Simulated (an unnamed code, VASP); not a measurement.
# Ga4Se3S in VASP and in the unnamed code

```
Ga S Se
1.0
     3.73294    0.00000    0.00000
    -1.86647    3.23282    0.00000
     0.00000    0.00000   16.35198
Ga S Se
4 1 3
Direct
  0.33333 0.66667 0.17614
  0.66667 0.33333 0.67614
  0.66667 0.33333 0.82386
  0.33333 0.66667 0.32386
  0.33333 0.66667 0.60613
  0.66667 0.33333 0.10613
  0.66667 0.33333 0.39387
  0.33333 0.66667 0.89387
```

Alike in both runs: task relaxation of cell and atoms; functional PBE; dispersion D3(BJ); k mesh 6 × 6 × 2; occupations gaussian, width 0.1 eV; no spin polarisation.

|  | VASP | unnamed code |
| --- | --- | --- |
| version | VASP 6.6.1 | unnamed code |
| potentials or method | VASP PAW PBE potentials, release 64 (Ga_d, S, Se) | scalar-relativistic, plane waves, PAW |
| plane-wave cutoff (eV) | 500 | 420 |
| valence electrons in the cell | 76 | 106 |

The unnamed code gave:

* gap on the k mesh at the Fermi level, each at its own relaxed structure (eV): 0.97
* relaxed volume (Å³/atom): 23.91
* relaxed length of the cell vector where the two differ most in proportion (Å): 15.862

Q: What did VASP give for the same quantities?

A: gap on the k mesh at the Fermi level, each at its own relaxed structure (eV): 0.94; relaxed volume (Å³/atom): 23.80; relaxed length of the cell vector where the two differ most in proportion (Å): 15.797.

VASP's potentials hold 76 valence electrons a cell and the unnamed code's 106, so a difference there can come from the potentials and not from the codes.

Time and hardware:

- unnamed code: 28 s of wall time on 4 threads of an Intel Xeon at 2.7 GHz, started by `dft run input.yaml --threads 4 --pin off --max-ram 10240MiB --backend cpu --events-out ev --progress --plain --runs-dir out`.

Each run was timed once on a host shared with other jobs, which can slow it. The unnamed code's time covers its whole relaxation, of 5 steps. The unnamed code was a development build.
